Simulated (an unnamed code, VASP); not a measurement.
**Two plane-wave programs on Tl**

POSCAR

```
Tl
1.0
   14.0000000000      0.0000000000      0.0000000000
    0.0000000000     14.4000000000      0.0000000000
    0.0000000000      0.0000000000     14.8000000000
Tl
1
Direct
    0.5000000000      0.5000000000      0.5000000000
```

The input INCAR.step1:

```
SYSTEM = Tl
PREC = Accurate
ENCUT = 520
EDIFF = 1E-5
ISMEAR = -1
SIGMA = 0.01
LREAL = .FALSE.
LASPH = .TRUE.
NELM = 150
ALGO = Normal
ISIF = 2
LWAVE = .TRUE.
LCHARG = .FALSE.
ISPIN = 2
MAGMOM = 0.999
LORBIT = 11
NBANDS = 16
GGA = PE
ISYM = 0
```

The input INCAR.step2:

```
SYSTEM = Tl
PREC = Accurate
ENCUT = 520
EDIFF = 1E-6
ISMEAR = -1
SIGMA = 0.01
LREAL = .FALSE.
LASPH = .TRUE.
NELM = 150
ALGO = Normal
ISIF = 2
LWAVE = .FALSE.
LCHARG = .FALSE.
ISPIN = 2
MAGMOM = 0.999
LORBIT = 11
GGA = PE
LHFCALC = .TRUE.
HFSCREEN = 0.2079
PRECFOCK = Normal
NBANDS = 16
ISTART = 1
ISYM = 0
```

File KPOINTS:

```
regular mesh
0
G
  1 1 1
  0 0 0
```

Input for the unnamed code:

```yaml
crystal:
  lattice:
    - [14.0, 0.0, 0.0]
    - [0.0, 14.4, 0.0]
    - [0.0, 0.0, 14.8]
  atoms:
    - { symbol: Tl, position: [0.5, 0.5, 0.5], spin: 0.999 }
  symmetry: { detect: false, time_reversal: true }
hamiltonian:
  xc: hse06
  pseudopotentials:
    kind: paw
    paw:
      Tl: "pseudopotentials/Tl.paw"
basis:
  ecutwfc: 420
  fft_grid_basis: typed
kpoints:
  mp_grid: { grid: [1, 1, 1], shift: [0, 0, 0] }
magnetization:
  spin_polarized: true
scf:
  occupations: { method: fermi_dirac, width: 0.01 }
```

Alike in both runs: task single point; functional HSE06; k mesh 1 × 1 × 1; occupations fermi-dirac, width 0.01 eV; collinear spin.

```csv
,VASP,unnamed code
version,VASP 6.6.1,unnamed code
potentials or method,"VASP PAW PBE potentials, release 64 (Tl_d)","plane waves (420 eV) with PAW, scalar-relativistic"
plane-wave cutoff (eV),520,420
valence electrons in the cell,13,13
```

|  | VASP | unnamed code | unnamed code less VASP |
| --- | --- | --- | --- |
| gap on the k mesh at the Fermi level (eV) | 0.89 | 0.89 | +0.002 |
| net moment per atom (μB) | 1.00 | 1.00 | 0.000 |
| size of the moment on the site where the two differ most (μB) | 0.22 | 1.00 | +0.783 |

Site moments also hang on the region over which each program counts them. The unnamed code's warnings: stability check not made.

Neither program's run includes spin-orbit coupling.

Run times:

- unnamed code: 15 s of wall time on 4 threads of an Arm Neoverse V2, started by `dft run input.yaml --threads 4 --pin off --max-ram 10240MiB --backend cpu --events-out ev --progress --plain --runs-dir out`.

Each time is that of a single run on a shared host, so it is rough. A run may also have computed things that aren't shown. The unnamed code was a development build.
